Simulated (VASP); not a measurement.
# Ti3N3F in VASP: relaxation of the atoms with PBE

Aim: the relaxation of the atoms of Ti3N3F with PBE.

All numbers are computed with VASP 6.6.1; they aren't measurements. Logs are shortened: lines on timing, memory, paths and dates and some standing lists are left out, and cuts for length are marked.

## (1) The cell of the first run

The cell holds a slab with vacuum, 7 atoms: a = 3.003 Å, b = 3.003 Å, c = 21.554 Å, α = 90.00°, β = 90.00°, γ = 120.00°.

## (2) Relaxation of the atoms, PBE

INCAR reads:

```
SYSTEM = Ti3N3F
PREC     = Accurate       ! precision mode
ENCUT    = 520            ! plane-wave cutoff, eV
EDIFF    = 1E-6           ! SCF threshold, eV
ISMEAR   = 0              ! smearing method
SIGMA    = 0.1            ! smearing width, eV
LREAL    = .FALSE.        ! projectors in reciprocal space
LASPH    = .TRUE.         ! aspherical terms in the spheres
NELM     = 100            ! most SCF steps
ALGO     = Normal         ! electronic algorithm
ISIF     = 2              ! what is computed and relaxed
LWAVE    = .FALSE.        ! write WAVECAR
LCHARG   = .FALSE.        ! write CHGCAR
LDIPOL   = .TRUE.       
IDIPOL   = 3            
DIPOL    = 0.5 0.5 0.354
GGA      = PE             ! functional
IBRION   = 2              ! ionic algorithm
NSW      = 36             ! ionic steps
EDIFFG   = -0.025         ! ionic threshold
```

KPOINTS reads:

```
Automatic mesh
0
G
  9 9 1
  0 0 0
```

POSCAR reads:

```
Ti3N3F
1.0
    3.0028555063      0.0000000000      0.0000000000
   -1.5014277532      2.6005491524      0.0000000000
    0.0000000000      0.0000000000     21.5541471841
N Ti F
3 3 1
Selective dynamics
Direct
    0.3333333333      0.6666666667      0.1855791355  F F F
    0.0000000000      0.0000000000      0.2993308526  F F F
    0.6666666667      0.3333333333      0.4147299353  F F F
    0.6666666667      0.3333333333      0.2424549941  F F F
    0.3333333333      0.6666666667      0.3575097830  F F F
    0.0000000000      0.0000000000      0.4664599856  F F F
    0.3333333333      0.6666666667      0.5099332079  F F T
```

Potentials or basis: VASP PAW PBE potentials, release 64 (N, Ti_sv, F).

Launch:

```bash
$ cat potpaw_PBE.64/N/POTCAR potpaw_PBE.64/Ti_sv/POTCAR potpaw_PBE.64/F/POTCAR > POTCAR
$ mpirun -np 1 vasp_std > vasp.out
```

OUTCAR:

```text
SYSTEM = Ti3N3F
   PREC = Accurate
   ENCUT = 520
   EDIFF = 1E-6
   ISMEAR = 0
   LREAL = .FALSE.
   LASPH = .TRUE.
   NELM = 100
   ISIF = 2
   GGA = PE
   IBRION = 2
   NSW = 36
   EDIFFG = -0.025

 ion  position               nearest neighbor table
   1  0.333  0.667  0.186-   4 2.12   4 2.12   4 2.12
   2  0.000  0.000  0.299-   4 2.12   4 2.12   4 2.12   5 2.14   5 2.14   5 2.14
   3  0.667  0.333  0.415-   6 2.06   6 2.06   6 2.06   5 2.13   5 2.13   5 2.13
   4  0.667  0.333  0.242-   2 2.12   2 2.12   2 2.12   1 2.12   1 2.12   1 2.12
   5  0.333  0.667  0.358-   3 2.13   3 2.13   3 2.13   2 2.14   2 2.14   2 2.14   6 2.92   6 2.92
                             6 2.92
   6  0.000  0.000  0.466-   7 1.97   7 1.97   7 1.97   3 2.06   3 2.06   3 2.06   5 2.92   5 2.92
                             5 2.92
   7  0.333  0.667  0.510-   6 1.97   6 1.97   6 1.97

  LATTYP: Found a hexagonal cell.
 ALAT       =     3.0028555063
 C/A-ratio  =     7.1778835641

  Lattice vectors:

 A1 = (   3.0028555063,   0.0000000000,   0.0000000000)
 A2 = (  -1.5014277532,   2.6005491524,   0.0000000000)
 A3 = (   0.0000000000,   0.0000000000,  21.5541471841)

Analysis of symmetry for initial positions (statically):
=====================================================================
 Subroutine PRICEL returns:
 Original cell was already a primitive cell.

 Routine SETGRP: Setting up the symmetry group for a
 hexagonal supercell.

 Subroutine GETGRP returns: Found  6 space group operations
 (whereof  6 operations were pure point group operations)
 out of a pool of 24 trial point group operations.

The static configuration has the point symmetry C_3v.

Analysis of symmetry for dynamics (positions and initial velocities):
=====================================================================
 Subroutine PRICEL returns:
 Original cell was already a primitive cell.

 Routine SETGRP: Setting up the symmetry group for a
 hexagonal supercell.

 Subroutine GETGRP returns: Found  6 space group operations
 (whereof  6 operations were pure point group operations)
 out of a pool of 24 trial point group operations.

The dynamic configuration has the point symmetry C_3v.

Analysis of constrained symmetry for selective dynamics:
=====================================================================
 Subroutine PRICEL returns:
 Original cell was already a primitive cell.

 Routine SETGRP: Setting up the symmetry group for a
 hexagonal supercell.

 Subroutine GETGRP returns: Found  6 space group operations
 (whereof  6 operations were pure point group operations)
 out of a pool of 24 trial point group operations.

The constrained configuration has the point symmetry C_3v.

 Subroutine INISYM returns: Found  6 space group operations
 (whereof  6 operations are pure point group operations),
 and found     1 'primitive' translations

----------------------------------------------------------------------------------------

                                     Primitive cell

  volume of cell :     168.3179

  direct lattice vectors                    reciprocal lattice vectors
     3.002855506  0.000000000  0.000000000     0.333016357  0.192267083  0.000000000
    -1.501427753  2.600549152  0.000000000     0.000000000  0.384534166  0.000000000
     0.000000000  0.000000000 21.554147184     0.000000000  0.000000000  0.046394784

  length of vectors
     3.002855506  3.002855506 21.554147184     0.384534166  0.384534166  0.046394784

  position of ions in fractional coordinates (direct lattice)
     0.333333333  0.666666667  0.185579135
     0.000000000  0.000000000  0.299330853
     0.666666667  0.333333333  0.414729935
     0.666666667  0.333333333  0.242454994
     0.333333333  0.666666667  0.357509783
     0.000000000  0.000000000  0.466459986
     0.333333333  0.666666667  0.509933208

  ion indices of the primitive-cell ions
   primitive index   ion index
                 1           1
                 2           2
                 3           3
                 4           4
                 5           5
                 6           6
                 7           7

----------------------------------------------------------------------------------------

 KPOINTS: Automatic mesh

Automatic generation of k-mesh.
 Grid dimensions read from file:
 generate k-points for:    9    9    1

 Generating k-lattice:

  Cartesian coordinates                     Fractional coordinates (reciprocal lattice)
     0.037001817  0.021363009  0.000000000     0.111111111  0.000000000  0.000000000
     0.000000000  0.042726018  0.000000000     0.000000000  0.111111111  0.000000000
     0.000000000  0.000000000  0.046394784     0.000000000  0.000000000  1.000000000

  Length of vectors
     0.042726018  0.042726018  0.046394784

  Shift w.r.t. Gamma in fractional coordinates (k-lattice)
     0.000000000  0.000000000  0.000000000

 Subroutine IBZKPT returns following result:
 ===========================================

 Found     12 irreducible k-points:

 Following reciprocal coordinates:
            Coordinates               Weight
  0.000000  0.000000  0.000000      1.000000
  0.111111  0.000000  0.000000      6.000000
  0.222222  0.000000  0.000000      6.000000
  0.333333 -0.000000  0.000000      6.000000
  0.444444  0.000000  0.000000      6.000000
  0.111111  0.111111  0.000000      6.000000
  0.222222  0.111111  0.000000     12.000000
  0.333333  0.111111  0.000000     12.000000
  0.444444  0.111111  0.000000      6.000000
  0.222222  0.222222  0.000000      6.000000
  0.333333  0.222222  0.000000     12.000000
  0.333333  0.333333  0.000000      2.000000
   k-points           NKPTS =     12   k-points in BZ     NKDIM =     12   number of bands    NBANDS=     34
   number of dos      NEDOS =    301   number of ions     NIONS =      7
   total plane-waves  NPLWV =  92160
   dimension x,y,z NGX =    24 NGY =   24 NGZ =  160
   dimension x,y,z NGXF=    48 NGYF=   48 NGZF=  320
   ions per type =               3   3   1
   NGX,Y,Z   is equivalent  to a cutoff of  13.29, 13.29, 12.34 a.u.
   NGXF,Y,Z  is equivalent  to a cutoff of  26.57, 26.57, 24.68 a.u.
 SYSTEM =  Ti3N3F
   PREC   = accura    normal or accurate (medium, high low for compatibility)
   ISTART =      0    job   : 0-new  1-cont  2-samecut
   ICHARG =      2    charge: 1-file 2-atom 10-const
   ISPIN  =      1    spin polarized calculation?
   LNONCOLLINEAR =      F non collinear calculations
   LSORBIT =      F    spin-orbit coupling
   LASPH  =      T    aspherical Exc in radial PAW
   ENCUT  =  520.0 eV  38.22 Ry    6.18 a.u.   5.58  5.58 40.08*2*pi/ulx,y,z
   NELM   =    100;   NELMIN=  2; NELMDL= -5     # of ELM steps
   EDIFF  = 0.1E-05   stopping-criterion for ELM
   LREAL  =      F    real-space projection
   EDIFFG = -.3E-01   stopping-criterion for IOM
   NSW    =     36    number of steps for IOM
   IBRION =      2    ionic relax: 0-MD 1-quasi-New 2-CG
   NFREE  =      1    steps in history (QN), initial steepest desc. (CG)
   ISIF   =      2    stress and relaxation
   ISYM   =      2    0-nonsym 1-usesym 2-fastsym
   POTIM  = 0.5000    time-step for ionic-motion
   TEBEG  =    0.0;   TEEND  =   0.0 temperature during run
   PSTRESS=    0.0 pullay stress
   NELECT =      58.0000    total number of electrons
   NUPDOWN=      -1.0000    fix difference up-down
   EMIN   =  10.00;   EMAX   =-10.00  energy-range for DOS
   EFERMI =   0.00;   METHOD = LEGACY
   ISMEAR =     0;   SIGMA  =   0.10  broadening in eV -4-tet -1-fermi 0-gaus
   EFERMI_NEDOS =   21; number of points for ismear=-14 and -15
   IALGO  =     38    algorithm
   IMIX   =      4    mixing-type and parameters
     AMIX     =   0.40;   BMIX     =  1.00
     AMIX_MAG =   1.60;   BMIX_MAG =  1.00
  volume/ion in A,a.u.               =      24.05       162.27
  Fermi-wavevector in a.u.,A,eV,Ry     =   1.147733  2.168900 17.922820  1.317290
  Thomas-Fermi vector in A             =   2.284411
   LORBIT       =      0    0 simple, 1 ext, 2 COOP (PROOUT), +10 PAW based schemes
   GGA     = PE    functional components
   LHFCALC =     F    Hartree Fock is set to
   AEXX    =    0.0000 exact exchange contribution
   IVDW    =     0    specifies the selected vdW correction
   LEPSILON=     F    determine dielectric tensor
   LRPA    =     F    only Hartree local field effects (RPA)
 conjugate gradient relaxation of ions
 non-spin polarized calculation
 Gauss-broadening in eV      SIGMA  =   0.10
  energy-cutoff  :      520.00
  volume of cell :      168.32
 maximum number of plane-waves:      4581
 NGX is ok and might be reduce to    24

 dipolmoment           0.000000      0.000000      0.392691 electrons x Angstroem

--------------------------------------- Ionic step        1  -------------------------------------------

 number of electron      58.0000018 magnetization

 Free energy of the ion-electron system (eV)
  ---------------------------------------------------
  ext. energy  EPLUGINS =         0.00000000
  ---------------------------------------------------
  free energy    TOTEN  =       -60.59728084 eV

  energy without entropy =      -60.58447912  energy(sigma->0) =      -60.59087998

------------------------ aborting loop because EDIFF is reached ----------------------------------------

  FORCE on cell =-STRESS in cart. coord.  units (eV):
  Direction    XX          YY          ZZ          XY          YZ          ZX
  --------------------------------------------------------------------------------------
  -------------------------------------------------------------------------------------
  Total        3.2607662      3.2607662      0.6385366     -0.0000000     -0.0000000      0.0000000
  in kB       31.0384407     31.0384407      6.0780748     -0.0000000     -0.0000000      0.0000000
  external PRESSURE =      22.7183187 kB  Pullay stress =       0.0000000 kB
[... 26 lines left out ...]
  energy  without entropy=      -60.5844791192  energy(sigma->0) =      -60.59087998

--------------------------------------- Ionic step        2  -------------------------------------------

 number of electron      58.0000024 magnetization

 E-fermi :   0.2827     XC(G=0):  -5.6543

 val. band max:        0.2187756191   @ k =   0.1111   0.0000   0.0000
 cond. band min:       0.2949966592   @ k =   0.2222   0.2222   0.0000
 fundamental gap:      0.0762210400
 Fermi energy:         0.2826826533

 k-point     1 :       0.0000    0.0000    0.0000
  band No.  band energies     occupation
      1     -57.7494      2.00000
      2     -57.3097      2.00000
      3     -56.2825      2.00000
      4     -34.2463      2.00000
      5     -33.8340      2.00000
      6     -33.8340      2.00000
[... 512 lines left out ...]
  energy  without entropy=      -61.3160246746  energy(sigma->0) =      -61.32132674

--------------------------------------- Ionic step        4  -------------------------------------------

 number of electron      58.0000020 magnetization

 dipolmoment           0.000000      0.000000     -0.157686 electrons x Angstroem

 Free energy of the ion-electron system (eV)
  ---------------------------------------------------
  ext. energy  EPLUGINS =         0.00000000
  ---------------------------------------------------
  free energy    TOTEN  =       -61.32692852 eV

  energy without entropy =      -61.31636536  energy(sigma->0) =      -61.32164694

 E-fermi :  -0.0552     XC(G=0):  -5.6983

 val. band max:       -0.1481751455   @ k =   0.1111   0.0000   0.0000
 cond. band min:      -0.0320723889   @ k =   0.2222   0.2222   0.0000
 fundamental gap:      0.1161027566
 Fermi energy:        -0.0551763128

 k-point     1 :       0.0000    0.0000    0.0000
  band No.  band energies     occupation
      1     -58.0551      2.00000
      2     -57.6613      2.00000
      3     -56.6251      2.00000
      4     -34.5274      2.00000
      5     -34.1209      2.00000
      6     -34.1209      2.00000
[... 433 lines left out ...]
     33       1.7683      0.00000
     34       1.8761      0.00000

------------------------ aborting loop because EDIFF is reached ----------------------------------------

 vacuum level on the upper side and lower side of the slab       (xc-potential included)        -2.030         1.513

  FORCE on cell =-STRESS in cart. coord.  units (eV):
  Direction    XX          YY          ZZ          XY          YZ          ZX
  --------------------------------------------------------------------------------------
  -------------------------------------------------------------------------------------
  Total       -0.9604653     -0.9604653     -4.1290712      0.0000000      0.0000000      0.0000000
  in kB       -9.1424357     -9.1424357    -39.3036246      0.0000000      0.0000000      0.0000000
  external PRESSURE =     -19.1961654 kB  Pullay stress =       0.0000000 kB

 VOLUME and BASIS-vectors are now :
 -----------------------------------------------------------------------------
  energy-cutoff  :      520.00
  volume of cell :      168.32
      direct lattice vectors                 reciprocal lattice vectors
     3.002855506  0.000000000  0.000000000     0.333016357  0.192267083  0.000000000
    -1.501427753  2.600549152  0.000000000     0.000000000  0.384534166  0.000000000
     0.000000000  0.000000000 21.554147184     0.000000000  0.000000000  0.046394784
[... 13 lines left out ...]
  FREE ENERGIE OF THE ION-ELECTRON SYSTEM (eV)
  ---------------------------------------------------
  free  energy   TOTEN  =       -61.3269285200 eV

  energy  without entropy=      -61.3163653639  energy(sigma->0) =      -61.32164694

 reached required accuracy - stopping structural energy minimisation

 vacuum level on the upper side and lower side of the slab         4.315         7.937
```

Run time: 7.6 min. Hardware: 1 thread of Intel Xeon (Emerald Rapids), shared host; peak memory 0.33 GiB.

Results:

- Free energy: -61.3269 eV
- Energy gained by relaxing: 104.2 meV/atom
- Ionic steps: 4
- Band gap on the k mesh: zero (bands 29 and 30 overlap by 0.39 eV)

Step by step:
```tsv
step	energy change (eV)	largest force on free atoms (eV/Å)	pressure (GPa)
1	0.0000	4.4073	2.27
2	-0.6313	1.5586	-0.60
3	-0.7293	0.0831	-1.85
4	-0.7296	0.0063	-1.92
```

Final structure:
```cif
data_structure
_symmetry_space_group_name_H-M 'P 1'
_symmetry_Int_Tables_number 1
_cell_length_a 3.0029
_cell_length_b 3.0029
_cell_length_c 21.5541
_cell_angle_alpha 90.000
_cell_angle_beta 90.000
_cell_angle_gamma 120.000
_cell_volume 168.32
loop_
_atom_site_label
_atom_site_type_symbol
_atom_site_fract_x
_atom_site_fract_y
_atom_site_fract_z
_atom_site_occupancy
N1 N 0.33333 0.66667 0.18558 1
N2 N 0.00000 0.00000 0.29933 1
N3 N 0.66667 0.33333 0.41473 1
Ti1 Ti 0.66667 0.33333 0.24246 1
Ti2 Ti 0.33333 0.66667 0.35751 1
Ti3 Ti 0.00000 0.00000 0.46646 1
F1 F 0.33333 0.66667 0.52578 1
```

The gap in the log of VASP goes by the Fermi energy; the results here count the filled bands.